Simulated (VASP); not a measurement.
# Ca2H2Os (I4/mmm) in VASP: single point with PBE

Aim: the single point of Ca2H2Os with PBE.

All numbers are computed with VASP 6.6.1; they aren't measurements. Logs are shortened: lines on timing, memory, paths and dates and some standing lists are left out, and cuts for length are marked.

**1. The cell of the first run**

It takes space group I4/mmm (No. 139, tetragonal). The conventional cell has a = 3.629 Å, b = 3.629 Å, c = 12.389 Å, α = 90.00°, β = 90.00°, γ = 90.00°. Within 2.4 Å of Os (site symmetry 4/mmm) lie 2 H at 1.78 Å. Ca (site symmetry 4mm) has 5 H at 2.52 to 2.57 Å and 4 Os at 3.19 Å within 3.3 Å. H (site symmetry 4mm) has 1 Os at 1.78 Å within 2.4 Å.

**2. Single point, PBE**

Input file INCAR:

```
SYSTEM = Ca2H2Os
PREC = Accurate
ENCUT = 600
EDIFF = 1E-6
ISMEAR = -1
SIGMA = 0.0599
LREAL = .FALSE.
LASPH = .TRUE.
NELM = 120
ALGO = Normal
ISIF = 2
LWAVE = .FALSE.
LCHARG = .TRUE.
GGA = PE
LELF = .TRUE.
LVHAR = .TRUE.
NBANDS = 23
GGA_COMPAT = .FALSE.
```

Input file KPOINTS:

```
Automatic mesh
0
G
  10 10 10
  0 0 0
```

Input file POSCAR:

```
Ca2H2Os
1.0
    0.0000000000      3.6291180000      0.0000000000
    3.6291180000      0.0000000000      0.0000000000
    1.8145590000      1.8145590000     -6.1946540000
Os Ca H
1 2 2
Direct
    0.0000000000      0.0000000000      0.0000000000
    0.3468100000      0.3468100000      0.3063800000
    0.6531900000      0.6531900000      0.6936200000
    0.1433100000      0.1433100000      0.7133800000
    0.8566900000      0.8566900000      0.2866200000
```

Potentials or basis: VASP PAW PBE potentials, release 64 (Os, Ca_sv, H).

On the command line:

```sh
$ cat potpaw_PBE.64/Os/POTCAR potpaw_PBE.64/Ca_sv/POTCAR potpaw_PBE.64/H/POTCAR > POTCAR
$ mpirun -np 1 vasp_std > vasp.out
```

OUTCAR:

```text
SYSTEM = Ca2H2Os
   PREC = Accurate
   ENCUT = 600
   EDIFF = 1E-6
   ISMEAR = -1
   LREAL = .FALSE.
   LASPH = .TRUE.
   NELM = 120
   ISIF = 2
   GGA = PE

 ion  position               nearest neighbor table
   1  0.000  0.000  0.000-   4 1.78   5 1.78   2 3.19   3 3.19   3 3.19   3 3.19   2 3.19   2 3.19
                             3 3.19   2 3.19
   2  0.347  0.347  0.306-   1 3.19   1 3.19   1 3.19   1 3.19
   3  0.653  0.653  0.694-   1 3.19   1 3.19   1 3.19   1 3.19
   4  0.143  0.143  0.713-   1 1.78
   5  0.857  0.857  0.287-   1 1.78

  LATTYP: Found a body centered tetragonal cell.
 ALAT       =     3.6291180000
 C/A-ratio  =     3.4138619907

  Lattice vectors:

 A1 = (  -1.8145590000,   1.8145590000,   6.1946540000)
 A2 = (   1.8145590000,  -1.8145590000,   6.1946540000)
 A3 = (   1.8145590000,   1.8145590000,  -6.1946540000)

Analysis of symmetry for initial positions (statically):
=====================================================================
 Subroutine PRICEL returns:
 Original cell was already a primitive cell.

 Routine SETGRP: Setting up the symmetry group for a
 body centered tetragonal supercell.

 Subroutine GETGRP returns: Found 16 space group operations
 (whereof 16 operations were pure point group operations)
 out of a pool of 16 trial point group operations.

The static configuration has the point symmetry D_4h.

Analysis of symmetry for dynamics (positions and initial velocities):
=====================================================================
 Subroutine PRICEL returns:
 Original cell was already a primitive cell.

 Routine SETGRP: Setting up the symmetry group for a
 body centered tetragonal supercell.

 Subroutine GETGRP returns: Found 16 space group operations
 (whereof 16 operations were pure point group operations)
 out of a pool of 16 trial point group operations.

The dynamic configuration has the point symmetry D_4h.

 Subroutine INISYM returns: Found 16 space group operations
 (whereof 16 operations are pure point group operations),
 and found     1 'primitive' translations

----------------------------------------------------------------------------------------

                                     Primitive cell

  volume of cell :      81.5867

  direct lattice vectors                    reciprocal lattice vectors
     0.000000000  3.629118000  0.000000000     0.000000000  0.275549045  0.080714758
     3.629118000  0.000000000  0.000000000     0.275549045  0.000000000  0.080714758
     1.814559000  1.814559000 -6.194654000     0.000000000  0.000000000 -0.161429516

  length of vectors
     3.629118000  3.629118000  6.705146300     0.287127408  0.287127408  0.161429516

  position of ions in fractional coordinates (direct lattice)
     0.000000000  0.000000000  0.000000000
     0.346810000  0.346810000  0.306380000
     0.653190000  0.653190000  0.693620000
     0.143310000  0.143310000  0.713380000
     0.856690000  0.856690000  0.286620000

  ion indices of the primitive-cell ions
   primitive index   ion index
                 1           1
                 2           2
                 3           3
                 4           4
                 5           5

----------------------------------------------------------------------------------------

 KPOINTS: Automatic mesh

Automatic generation of k-mesh.
 Grid dimensions read from file:
 generate k-points for:   10   10   10

 Generating k-lattice:

  Cartesian coordinates                     Fractional coordinates (reciprocal lattice)
     0.000000000  0.027554905  0.008071476     0.100000000  0.000000000 -0.000000000
     0.027554905  0.000000000  0.008071476     0.000000000  0.100000000 -0.000000000
     0.000000000  0.000000000 -0.016142952     0.000000000  0.000000000  0.100000000

  Length of vectors
     0.028712741  0.028712741  0.016142952

  Shift w.r.t. Gamma in fractional coordinates (k-lattice)
     0.000000000  0.000000000  0.000000000

 Subroutine IBZKPT returns following result:
 ===========================================

 Found    102 irreducible k-points:

 Following reciprocal coordinates:
            Coordinates               Weight
  0.000000  0.000000  0.000000      1.000000
  0.100000  0.000000  0.000000      8.000000
  0.200000  0.000000  0.000000      8.000000
  0.300000  0.000000  0.000000      8.000000
  0.400000  0.000000  0.000000      8.000000
  0.500000  0.000000 -0.000000      4.000000
[... 16 lines left out ...]
  0.300000  0.300000  0.000000      8.000000
  0.400000  0.300000  0.000000     16.000000
 [... further k-points ...]
   k-points           NKPTS =    102   k-points in BZ     NKDIM =    102   number of bands    NBANDS=     23
   number of dos      NEDOS =    301   number of ions     NIONS =      5
   total plane-waves  NPLWV =  48600
   dimension x,y,z NGX =    30 NGY =   30 NGZ =   54
   dimension x,y,z NGXF=    60 NGYF=   60 NGZF=  108
   ions per type =               1   2   2
   NGX,Y,Z   is equivalent  to a cutoff of  13.74, 13.74, 13.39 a.u.
   NGXF,Y,Z  is equivalent  to a cutoff of  27.49, 27.49, 26.78 a.u.
 SYSTEM =  Ca2H2Os
   PREC   = accura    normal or accurate (medium, high low for compatibility)
   ISTART =      0    job   : 0-new  1-cont  2-samecut
   ICHARG =      2    charge: 1-file 2-atom 10-const
   ISPIN  =      1    spin polarized calculation?
   LNONCOLLINEAR =      F non collinear calculations
   LSORBIT =      F    spin-orbit coupling
   LASPH  =      T    aspherical Exc in radial PAW
   ENCUT  =  600.0 eV  44.10 Ry    6.64 a.u.   7.25  7.25 13.39*2*pi/ulx,y,z
   NELM   =    120;   NELMIN=  2; NELMDL= -5     # of ELM steps
   EDIFF  = 0.1E-05   stopping-criterion for ELM
   LREAL  =      F    real-space projection
[... 7 lines left out ...]
   TEBEG  =    0.0;   TEEND  =   0.0 temperature during run
   PSTRESS=    0.0 pullay stress
   NELECT =      30.0000    total number of electrons
   NUPDOWN=      -1.0000    fix difference up-down
   EMIN   =  10.00;   EMAX   =-10.00  energy-range for DOS
   EFERMI =   0.00;   METHOD = LEGACY
   ISMEAR =    -1;   SIGMA  =   0.06  broadening in eV -4-tet -1-fermi 0-gaus
   EFERMI_NEDOS =   21; number of points for ismear=-14 and -15
   IALGO  =     38    algorithm
   IMIX   =      4    mixing-type and parameters
     AMIX     =   0.40;   BMIX     =  1.00
     AMIX_MAG =   1.60;   BMIX_MAG =  1.00
  volume/ion in A,a.u.               =      16.32       110.11
  Fermi-wavevector in a.u.,A,eV,Ry     =   1.172849  2.216364 18.715837  1.375575
  Thomas-Fermi vector in A             =   2.309271
   LORBIT       =      0    0 simple, 1 ext, 2 COOP (PROOUT), +10 PAW based schemes
   GGA     = PE    functional components
   LHFCALC =     F    Hartree Fock is set to
   AEXX    =    0.0000 exact exchange contribution
   IVDW    =     0    specifies the selected vdW correction
   LEPSILON=     F    determine dielectric tensor
   LRPA    =     F    only Hartree local field effects (RPA)
 non-spin polarized calculation
  energy-cutoff  :      600.00
  volume of cell :       81.59
 maximum number of plane-waves:      2749
 NGX is ok and might be reduce to    30

 number of electron      30.0000003 magnetization

 Free energy of the ion-electron system (eV)
  ---------------------------------------------------
  ext. energy  EPLUGINS =         0.00000000
  ---------------------------------------------------
  free energy    TOTEN  =       -21.72589673 eV

  energy without entropy =      -21.69325281  energy(sigma->0) =      -21.70957477

 E-fermi :   3.8449     XC(G=0):  -9.8770

 val. band max:        3.8432002346   @ k =   0.4000   0.4000   0.2000
 cond. band min:       3.8482281178   @ k =   0.4000   0.4000   0.1000
 fundamental gap:      0.0050278832
 Fermi energy:         3.8449458226

 k-point     1 :       0.0000    0.0000    0.0000
  band No.  band energies     occupation
      1     -37.2038      2.00000
      2     -37.1576      2.00000
      3     -18.3678      2.00000
      4     -18.1938      2.00000
      5     -18.1938      2.00000
      6     -18.1182      2.00000
[... 15 lines left out ...]
     22       7.8261      0.00000
     23       7.8261      0.00000

 k-point     2 :       0.1000    0.0000    0.0000
  band No.  band energies     occupation
      1     -37.2013      2.00000
      2     -37.1574      2.00000
      3     -18.3635      2.00000
      4     -18.2185      2.00000
      5     -18.1899      2.00000
      6     -18.1228      2.00000
[... 15 lines left out ...]
     22       7.5623      0.00000
     23       7.9840      0.00000

 k-point     3 :       0.2000    0.0000    0.0000
  band No.  band energies     occupation
      1     -37.1946      2.00000
      2     -37.1574      2.00000
      3     -18.3560      2.00000
      4     -18.2726      2.00000
      5     -18.1792      2.00000
      6     -18.1623      2.00000
[... 15 lines left out ...]
     22       7.2386      0.00000
     23       8.2159      0.00000

 k-point     4 :       0.3000    0.0000    0.0000
  band No.  band energies     occupation
      1     -37.1853      2.00000
      2     -37.1582      2.00000
      3     -18.3615      2.00000
      4     -18.3320      2.00000
      5     -18.1917      2.00000
      6     -18.1642      2.00000
[... 15 lines left out ...]
     22       7.0334      0.00000
     23       8.5442      0.00000

 k-point     5 :       0.4000    0.0000    0.0000
  band No.  band energies     occupation
      1     -37.1756      2.00000
      2     -37.1612      2.00000
      3     -18.3834      2.00000
      4     -18.3772      2.00000
      5     -18.1899      2.00000
      6     -18.1479      2.00000
[... 434 lines left out ...]
 k-point    22 :      -0.2000    0.2000    0.0000
  band No.  band energies     occupation
      1     -37.1870      2.00000
      2     -37.1558      2.00000
      3     -18.3502      2.00000
      4     -18.2566      2.00000
      5     -18.2501      2.00000
      6     -18.1795      2.00000
[... 15 lines left out ...]
     22       7.5239      0.00000
     23       8.0860      0.00000

 k-point    23 :       0.3000    0.3000    0.0000
  band No.  band energies     occupation
      1     -37.1702      2.00000
      2     -37.1561      2.00000
      3     -18.3407      2.00000
      4     -18.3139      2.00000
      5     -18.2805      2.00000
      6     -18.1952      2.00000
[... 15 lines left out ...]
     22       7.9997      0.00000
     23       8.3254      0.00000

 k-point    24 :       0.4000    0.3000    0.0000
  band No.  band energies     occupation
      1     -37.1630      2.00000
      2     -37.1566      2.00000
      3     -18.3546      2.00000
      4     -18.3506      2.00000
      5     -18.2628      2.00000
      6     -18.2045      2.00000
[... 15 lines left out ...]
     22       8.4014      0.00000
     23       8.7757      0.00000

 [... further k-points ...]
[... 5 lines left out ...]
  --------------------------------------------------------------------------------------
  -------------------------------------------------------------------------------------
  Total       -1.5430326     -1.5430326     -4.3922474      0.0000000     -0.0000000      0.0000000
  in kB      -30.3016617    -30.3016617    -86.2537814      0.0000000     -0.0000000      0.0000000
  external PRESSURE =     -48.9523683 kB  Pullay stress =       0.0000000 kB

 VOLUME and BASIS-vectors are now :
 -----------------------------------------------------------------------------
  energy-cutoff  :      600.00
  volume of cell :       81.59
      direct lattice vectors                 reciprocal lattice vectors
     0.000000000  3.629118000  0.000000000     0.000000000  0.275549045  0.080714758
     3.629118000  0.000000000  0.000000000     0.275549045  0.000000000  0.080714758
     1.814559000  1.814559000 -6.194654000     0.000000000  0.000000000 -0.161429516

 POSITION                                       TOTAL-FORCE (eV/Angst)
 -----------------------------------------------------------------------------------
      0.00000      0.00000      0.00000         0.000000      0.000000     -0.000000
      1.81456      1.81456     -1.89792         0.000000      0.000000      2.358580
      3.62912      3.62912     -4.29674         0.000000      0.000000     -2.358580
      1.81456      1.81456     -4.41914        -0.000000     -0.000000      0.032447
      3.62912      3.62912     -1.77551         0.000000      0.000000     -0.032447
 -----------------------------------------------------------------------------------
    total drift:                                0.000000      0.000000     -0.000000

  FREE ENERGIE OF THE ION-ELECTRON SYSTEM (eV)
  ---------------------------------------------------
  free  energy   TOTEN  =       -21.7258967268 eV

  energy  without entropy=      -21.6932528106  energy(sigma->0) =      -21.70957477
```

Run time: 5.3 min. Hardware: 1 thread of Intel Xeon 8481C, shared host; peak memory 0.39 GiB.

What came out:

```yaml
Free_energy: -21.7259 eV
Pressure: -4.9 GPa
Largest_force: 2.359 eV/Å
Band_gap_on_the_k_mesh: zero (bands 15 and 16 overlap by 0.65 eV)
```

Forces on the atoms (eV/Å):
```
Os   0.000  0.000  0.000
Ca   0.000  0.000  2.359
Ca   0.000  0.000 -2.359
H    0.000  0.000  0.032
H    0.000  0.000 -0.032
```

Levels at points of the mesh, in eV from the Fermi level:
| k point | band 11 | band 12 | band 13 | band 14 | band 15 | band 16 | band 17 | band 18 | band 19 | band 20 |
| --- | --- | --- | --- | --- | --- | --- | --- | --- | --- | --- |
| (0.00, 0.00, 0.00) | -3.25 | -1.75 | -0.64 | -0.64 | -0.40 | 0.15 | 0.86 | 3.12 | 3.25 | 3.25 |
| (0.50, 0.00, 0.00) | -2.49 | -2.17 | -1.17 | -0.85 | -0.60 | 0.19 | 1.04 | 1.37 | 2.47 | 2.55 |
| (0.50, 0.50, 0.00) | -1.81 | -1.65 | -1.62 | 0.33 | 0.44 | 0.84 | 0.88 | 0.92 | 1.04 | 3.14 |
| (0.00, 0.00, 0.50) | -3.41 | -1.84 | -0.67 | -0.67 | 0.16 | 1.51 | 1.90 | 2.19 | 2.42 | 2.87 |

Caveat: the stress differs along the axes, from -9 to -3 GPa; spin-orbit coupling is left out, which moves the levels of the heavy elements; forces of over 1 eV/Å act on the atoms, so gaps and moduli don't describe the material at rest.
